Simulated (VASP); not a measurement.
# CdTe in VASP: further runs

Runs on CdTe. Level: PBE+D3(BJ). Tasks: single point.

All numbers are computed with VASP 6.6.1; they aren't measurements. Logs are shortened: lines on timing, memory, paths and dates and some standing lists are left out, and cuts for length are marked.

### 1 The cell of the first run

The cell holds a slab with vacuum, 2 atoms: a = 4.680 Å, b = 4.680 Å, c = 18.560 Å, α = 90.00°, β = 90.00°, γ = 120.00°.

### 2 Single point, PBE+D3(BJ)

File INCAR:

```
SYSTEM = CdTe
PREC = Accurate
ENCUT = 400
EDIFF = 1E-6
ISMEAR = 0
SIGMA = 0.05
LREAL = .False.
LASPH = .True.
NELM = 120
ALGO = Normal
ISIF = 2
LWAVE = .False.
LCHARG = .True.
LDIPOL = .True.
IDIPOL = 3
DIPOL = 0.5 0.5 0.257
GGA = PE
IVDW = 12
LELF = .True.
LVHAR = .True.
LVACPOTAV = .True.
NBANDS = 16
GGA_COMPAT = .False.
NELMDL = -8
```

File KPOINTS:

```
regular mesh
0
Gamma
  6 6 1
  0 0 0
```

File POSCAR:

```
CdTe
1.0
    4.6795456518      0.0000000000      0.0000000000
   -2.3397728259      4.0526054126      0.0000000000
    0.0000000000      0.0000000000     18.5599104577
Cd Te
1 1
Direct
    0.3333333333      0.6666666667      0.2710118263
    0.6666666667      0.3333333333      0.2424580663
```

Potentials or basis: VASP PAW PBE potentials, release 64 (Cd, Te).

Launch:

```console
$ cat potpaw_PBE.64/Cd/POTCAR potpaw_PBE.64/Te/POTCAR > POTCAR
$ mpirun -np 1 vasp_std > vasp.out
```

OUTCAR:

```text
SYSTEM = CdTe
   PREC = Accurate
   ENCUT = 400
   EDIFF = 1E-6
   ISMEAR = 0
   LREAL = .False.
   LASPH = .True.
   NELM = 120
   ISIF = 2
   GGA = PE
   IVDW = 12
   NELMDL = -8
 IVDW          = 12

 ion  position               nearest neighbor table
   1  0.333  0.667  0.271-   2 2.75   2 2.75   2 2.75
   2  0.667  0.333  0.242-   1 2.75   1 2.75   1 2.75

  LATTYP: Found a hexagonal cell.
 ALAT       =     4.6795456518
 C/A-ratio  =     3.9661778811

  Lattice vectors:

 A1 = (   4.6795456518,   0.0000000000,   0.0000000000)
 A2 = (  -2.3397728259,   4.0526054126,   0.0000000000)
 A3 = (   0.0000000000,   0.0000000000,  18.5599104577)

Analysis of symmetry for initial positions (statically):
=====================================================================
 Subroutine PRICEL returns:
 Original cell was already a primitive cell.

 Routine SETGRP: Setting up the symmetry group for a
 hexagonal supercell.

 Subroutine GETGRP returns: Found  6 space group operations
 (whereof  6 operations were pure point group operations)
 out of a pool of 24 trial point group operations.

The static configuration has the point symmetry C_3v.

Analysis of symmetry for dynamics (positions and initial velocities):
=====================================================================
 Subroutine PRICEL returns:
 Original cell was already a primitive cell.

 Routine SETGRP: Setting up the symmetry group for a
 hexagonal supercell.

 Subroutine GETGRP returns: Found  6 space group operations
 (whereof  6 operations were pure point group operations)
 out of a pool of 24 trial point group operations.

The dynamic configuration has the point symmetry C_3v.

 Subroutine INISYM returns: Found  6 space group operations
 (whereof  6 operations are pure point group operations),
 and found     1 'primitive' translations

----------------------------------------------------------------------------------------

                                     Primitive cell

  volume of cell :     351.9767

  direct lattice vectors                    reciprocal lattice vectors
     4.679545652  0.000000000  0.000000000     0.213695960  0.123377420  0.000000000
    -2.339772826  4.052605413  0.000000000     0.000000000  0.246754840  0.000000000
     0.000000000  0.000000000 18.559910458     0.000000000  0.000000000  0.053879570

  length of vectors
     4.679545652  4.679545652 18.559910458     0.246754840  0.246754840  0.053879570

  position of ions in fractional coordinates (direct lattice)
[... 64 lines left out ...]
   NSW    =      0    number of steps for IOM
   IBRION =     -1    ionic relax: 0-MD 1-quasi-New 2-CG
   NFREE  =      0    steps in history (QN), initial steepest desc. (CG)
   ISIF   =      2    stress and relaxation
   ISYM   =      2    0-nonsym 1-usesym 2-fastsym
   POTIM  = 0.5000    time-step for ionic-motion
   TEBEG  =    0.0;   TEEND  =   0.0 temperature during run
   PSTRESS=    0.0 pullay stress
   NELECT =      18.0000    total number of electrons
   NUPDOWN=      -1.0000    fix difference up-down
   EMIN   =  10.00;   EMAX   =-10.00  energy-range for DOS
   EFERMI =   0.00;   METHOD = LEGACY
   ISMEAR =     0;   SIGMA  =   0.05  broadening in eV -4-tet -1-fermi 0-gaus
   EFERMI_NEDOS =   21; number of points for ismear=-14 and -15
   IALGO  =     38    algorithm
   IMIX   =      4    mixing-type and parameters
     AMIX     =   0.40;   BMIX     =  1.00
     AMIX_MAG =   1.60;   BMIX_MAG =  1.00
  volume/ion in A,a.u.               =     175.99      1187.63
  Fermi-wavevector in a.u.,A,eV,Ry     =   0.607661  1.148312  5.023969  0.369251
  Thomas-Fermi vector in A             =   1.662204
   LORBIT       =      0    0 simple, 1 ext, 2 COOP (PROOUT), +10 PAW based schemes
   GGA     = PE    functional components
   LHFCALC =     F    Hartree Fock is set to
   AEXX    =    0.0000 exact exchange contribution
   IVDW    =    12    specifies the selected vdW correction
   LEPSILON=     F    determine dielectric tensor
   LRPA    =     F    only Hartree local field effects (RPA)
 non-spin polarized calculation
 Gauss-broadening in eV      SIGMA  =   0.05
  energy-cutoff  :      400.00
  volume of cell :      351.98
 maximum number of plane-waves:      6421
 NGX is ok and might be reduce to    32
   NGX = 15   NGY = 15   NGZ = 61

 number of electron      18.0000003 magnetization

 dipolmoment           0.000000      0.000000     -0.078955 electrons x Angstroem

 Free energy of the ion-electron system (eV)
  ---------------------------------------------------
  ext. energy  EPLUGINS =         0.00000000
  ---------------------------------------------------
  free energy    TOTEN  =        -4.30707955 eV

  energy without entropy =       -4.30707955  energy(sigma->0) =       -4.30707955

 E-fermi :  -3.7250     XC(G=0):  -2.2850

 val. band max:       -3.9663772766   @ k =   0.0000   0.0000   0.0000
 cond. band min:      -2.6898231888   @ k =   0.0000   0.0000   0.0000
 fundamental gap:      1.2765540877
 Fermi energy:        -3.7249601165

 k-point     1 :       0.0000    0.0000    0.0000
  band No.  band energies     occupation
      1     -14.3306      2.00000
      2     -11.9854      2.00000
      3     -11.9854      2.00000
      4     -11.7229      2.00000
      5     -11.7229      2.00000
      6     -11.5546      2.00000
[... 110 lines left out ...]
      3     -11.8244      2.00000
      4     -11.7571      2.00000
      5     -11.7352      2.00000
      6     -11.1877      2.00000
[... 8 lines left out ...]
     15       3.5571      0.00000
     16       3.6480      0.00000

------------------------ aborting loop because EDIFF is reached ----------------------------------------

 Edisp (eV)   -0.30238

 E8    (eV) :    -0.1448

  FORCE on cell =-STRESS in cart. coord.  units (eV):
  Direction    XX          YY          ZZ          XY          YZ          ZX
  --------------------------------------------------------------------------------------
  -------------------------------------------------------------------------------------
  Total      -0.06237    -0.06237    -0.12625     0.00000     0.00000    -0.00000
  in kB      -0.28388    -0.28388    -0.57468     0.00000     0.00000    -0.00000
  external pressure =       -0.38 kB  Pullay stress =        0.00 kB

 VOLUME and BASIS-vectors are now :
 -----------------------------------------------------------------------------
  energy-cutoff  :      400.00
  volume of cell :      351.98
      direct lattice vectors                 reciprocal lattice vectors
     4.679545652  0.000000000  0.000000000     0.213695960  0.123377420  0.000000000
    -2.339772826  4.052605413  0.000000000     0.000000000  0.246754840  0.000000000
     0.000000000  0.000000000 18.559910458     0.000000000  0.000000000  0.053879570

 POSITION                                       TOTAL-FORCE (eV/Angst)
 -----------------------------------------------------------------------------------
     -0.00000      2.70174      5.02996        -0.000000      0.000000      0.013957
      2.33977      1.35087      4.50000         0.000000      0.000000     -0.013957
 -----------------------------------------------------------------------------------
    total drift:                                0.000000      0.000000      0.000811

  FREE ENERGIE OF THE ION-ELECTRON SYSTEM (eV)
  ---------------------------------------------------
  free  energy   TOTEN  =        -4.6094577089 eV

  energy  without entropy=       -4.6094577089  energy(sigma->0) =       -4.60945771

 vacuum level on the upper side and lower side of the slab         1.039         1.792
```

stdout:

```text
POSCAR found type information on POSCAR CdTe
 POSCAR found :  2 types and       2 ions
 scaLAPACK will be used
 LDA part: xc-table for (Slater+PW92), standard interpolation
 POSCAR, INCAR and KPOINTS ok, starting setup
 FFT: planning ... GRIDC
 FFT: planning ... GRID_SOFT
 FFT: planning ... GRID
 WAVECAR not read
 entering main loop
 -----------------------------------------------------------------------------
|                                                                             |
|           W    W    AA    RRRRR   N    N  II  N    N   GGGG   !!!           |
|           W    W   A  A   R    R  NN   N  II  NN   N  G    G  !!!           |
|           W    W  A    A  R    R  N N  N  II  N N  N  G       !!!           |
|           W WW W  AAAAAA  RRRRR   N  N N  II  N  N N  G  GGG   !            |
|           WW  WW  A    A  R   R   N   NN  II  N   NN  G    G                |
|           W    W  A    A  R    R  N    N  II  N    N   GGGG   !!!           |
|                                                                             |
|     Did not find any points to average over, which means that no vacuum     |
|     field-free region was found. Please increase the size of  your cell     |
|     in the dimension of the dipole correction to obtain accurate            |
|     workfunction values.                                                    |
|                                                                             |
 -----------------------------------------------------------------------------
```

It took 35 s on 1 thread of Intel Xeon 8481C, shared host; peak memory 0.35 GiB.

What came out:

* Free energy: -4.6095 eV
* Largest force: 0.014 eV/Å
* Band gap on the k mesh: 1.28 eV
* Dispersion energy per atom: -0.151 eV

Forces on the atoms (eV/Å):
```
Cd   0.000  0.000  0.014
Te   0.000  0.000 -0.014
```

Caveat: spin-orbit coupling is left out, which moves the levels of the heavy elements.

### 3 Single point, PBE+D3(BJ)

This run uses another cell than the first one.

File INCAR:

```
SYSTEM = CdTe
  ALGO = Normal
  DIPOL = 0.5 0.5 0.239
  EDIFF = 1E-6
  ENCUT = 400
  GGA = PE
  GGA_COMPAT = .False.
  IDIPOL = 3
  ISIF = 2
  ISMEAR = 0
  IVDW = 12
  LASPH = .True.
  LCHARG = .False.
  LDIPOL = .True.
  LREAL = .False.
  LWAVE = .False.
  NBANDS = 16
  NELM = 120
  NELMDL = -8
  PREC = Accurate
  SIGMA = 0.05
```

File KPOINTS:

```
k-points
0
Gamma
  6 6 1
  0 0 0
```

File POSCAR:

```
CdTe
1.0
    4.6795460501      0.0000000000      0.0000000000
   -2.3397730250      4.0526057576      0.0000000000
    0.0000000000      0.0000000000     17.8299532079
Cd Te
1 1
Direct
    0.3333333333      0.6666666667      0.2540642230
    0.6666666667      0.3333333333      0.2243415871
```

Potentials or basis: VASP PAW PBE potentials, release 64 (Cd, Te).

Launch:

```console
$ cat potpaw_PBE.64/Cd/POTCAR potpaw_PBE.64/Te/POTCAR > POTCAR
$ mpirun -np 1 vasp_std > vasp.out
```

Wall time 54 s (1 thread of Intel Xeon 8481C, shared host); peak memory 0.35 GiB.

The run converged. Its results:

* Free energy: -4.6095 eV
* Largest force: 0.014 eV/Å
* Band gap on the k mesh: 1.28 eV
* Dispersion energy per atom: -0.151 eV

Forces on the atoms (eV/Å):
```
Cd   0.000  0.000  0.014
Te   0.000  0.000 -0.014
```

Levels at points of the mesh, in eV from the valence-band top:
| k point | band 5 | band 6 | band 7 | band 8 | band 9 | band 10 | band 11 | band 12 | band 13 | band 14 |
| --- | --- | --- | --- | --- | --- | --- | --- | --- | --- | --- |
| (0.00, 0.00, 0.00) | -7.76 | -7.59 | -1.35 | 0.00 | 0.00 | 1.28 | 4.09 | 5.32 | 5.38 | 5.38 |
| (0.50, 0.00, 0.00) | -7.75 | -7.31 | -3.69 | -1.08 | -0.34 | 2.55 | 3.59 | 6.22 | 6.79 | 7.29 |

Caveat: spin-orbit coupling is left out, which moves the levels of the heavy elements.

### 4 Single point, PBE+D3(BJ)

This run uses another cell than the first one.

File INCAR:

```
SYSTEM = CdTe
PREC = Accurate
ENCUT = 400
EDIFF = 1E-6
ISMEAR = 0
SIGMA = 0.02
LREAL = .FALSE.
LASPH = .TRUE.
NELM = 120
ALGO = Normal
ISIF = 2
LWAVE = .FALSE.
LCHARG = .FALSE.
LDIPOL = .TRUE.
IDIPOL = 3
DIPOL = 0.5 0.5 0.500
GGA = PE
IVDW = 12
NBANDS = 16
GGA_COMPAT = .FALSE.
NELMDL = -8
```

File KPOINTS:

```
Automatic mesh
0
G
  9 9 1
  0 0 0
```

File POSCAR:

```
CdTe
1.0
    4.7856986951      0.0000000000      0.0000000000
   -2.3928493475      4.1445366448      0.0000000000
    0.0000000000      0.0000000000     28.0000000000
Cd Te
1 1
Direct
    0.3333333333      0.6666666667      0.5100714286
    0.6666666667      0.3333333333      0.4899285714
```

Launch:

```console
$ cat potpaw_PBE.64/Cd/POTCAR potpaw_PBE.64/Te/POTCAR > POTCAR
$ mpirun -np 1 vasp_std > vasp.out
```

It took 1.7 min on 1 thread of Intel Xeon 8481C, shared host; peak memory 0.47 GiB.

Results (log left out):

| Quantity | Value |
| --- | --- |
| Free energy | -4.5830 eV |
| Largest force | 0.148 eV/Å |
| Band gap on the k mesh | 1.14 eV |
| Dispersion energy per atom | -0.142 eV |

Forces on the atoms (eV/Å):
```
Cd   0.000  0.000 -0.148
Te   0.000  0.000  0.148
```

Levels at points of the mesh, in eV from the valence-band top:
```tsv
k point	band 6	band 7	band 8	band 9	band 10	band 11	band 12	band 13
(0.00, 0.00, 0.00)	-7.51	-1.19	0.00	0.00	1.14	4.12	5.21	5.34
```

Caveat: spin-orbit coupling is left out, which moves the levels of the heavy elements.

### 5 Single point, PBE+D3(BJ)

This run uses another cell than the first one.

File INCAR:

```
SYSTEM = CdTe
PREC = Accurate ; ENCUT = 400
EDIFF = 1E-6 ; ISMEAR = 0
SIGMA = 0.02 ; LREAL = .False.
LASPH = .True. ; NELM = 120
ALGO = Normal ; ISIF = 2
LWAVE = .False. ; LCHARG = .False.
LDIPOL = .True. ; IDIPOL = 3
DIPOL = 0.5 0.5 0.500 ; GGA = PE
IVDW = 12 ; NBANDS = 16
GGA_COMPAT = .False. ; NELMDL = -8
```

File KPOINTS:

```
Automatic mesh
0
Gamma
  9 9 1
  0 0 0
```

File POSCAR:

```
CdTe
1.0
    4.6795456518      0.0000000000      0.0000000000
   -2.3397728259      4.0526054126      0.0000000000
    0.0000000000      0.0000000000     28.0000000000
Cd Te
1 1
Direct
    0.3333333333      0.6666666667      0.5094634862
    0.6666666667      0.3333333333      0.4905365138
```

Launch:

```console
$ cat potpaw_PBE.64/Cd/POTCAR potpaw_PBE.64/Te/POTCAR > POTCAR
$ mpirun -np 1 vasp_std > vasp.out
```

Run time: 82 s. Hardware: 1 thread of Intel Xeon 8481C, shared host; peak memory 0.47 GiB.

Results (log left out):

```
Free energy                : -4.6139 eV
Largest force              : 0.008 eV/Å
Band gap on the k mesh     : 1.28 eV
Dispersion energy per atom : -0.151 eV
```

Forces in eV/Å, atoms in the order of the input:
```
Cd   0.000  0.000  0.008
Te   0.000  0.000 -0.008
```

Levels at points of the mesh, in eV from the valence-band top:
```csv
k point,band 7,band 8,band 9,band 10,band 11,band 12
"(0.00, 0.00, 0.00)",-1.35,0.00,0.00,1.28,4.05,5.08
```

Caveat: spin-orbit coupling is left out, which moves the levels of the heavy elements.

### 6 The runs side by side

| cell | k mesh | smearing | gap on the mesh (eV) | largest force (eV/Å) |
| --- | --- | --- | --- | --- |
| a = 4.680, b = 4.680, c = 18.560 Å, angles 90.0, 90.0, 120.0°, 2 atoms, atomic positions A | 6 × 6 × 1 | gaussian 0.05 eV | 1.28 | 0.01 |
| a = 4.680, b = 4.680, c = 17.830 Å, angles 90.0, 90.0, 120.0°, 2 atoms, atomic positions A | 6 × 6 × 1 | gaussian 0.05 eV | 1.28 | 0.01 |
| a = 4.786, b = 4.786, c = 28.000 Å, angles 90.0, 90.0, 120.0°, 2 atoms, atomic positions B | 9 × 9 × 1 | gaussian 0.02 eV | 1.14 | 0.15 |
| a = 4.680, b = 4.680, c = 28.000 Å, angles 90.0, 90.0, 120.0°, 2 atoms, atomic positions A | 9 × 9 × 1 | gaussian 0.02 eV | 1.28 | 0.01 |

Alike in all rows: task single point; level PBE+D3(BJ); potentials or basis VASP PAW PBE potentials, release 64 (Cd, Te); no spin polarisation; cutoff (eV) 400.

Caveats: spin-orbit coupling is left out, which moves the levels of the heavy elements.

Total energies depend on the potentials used, so only differences within one code and one set of settings carry meaning.
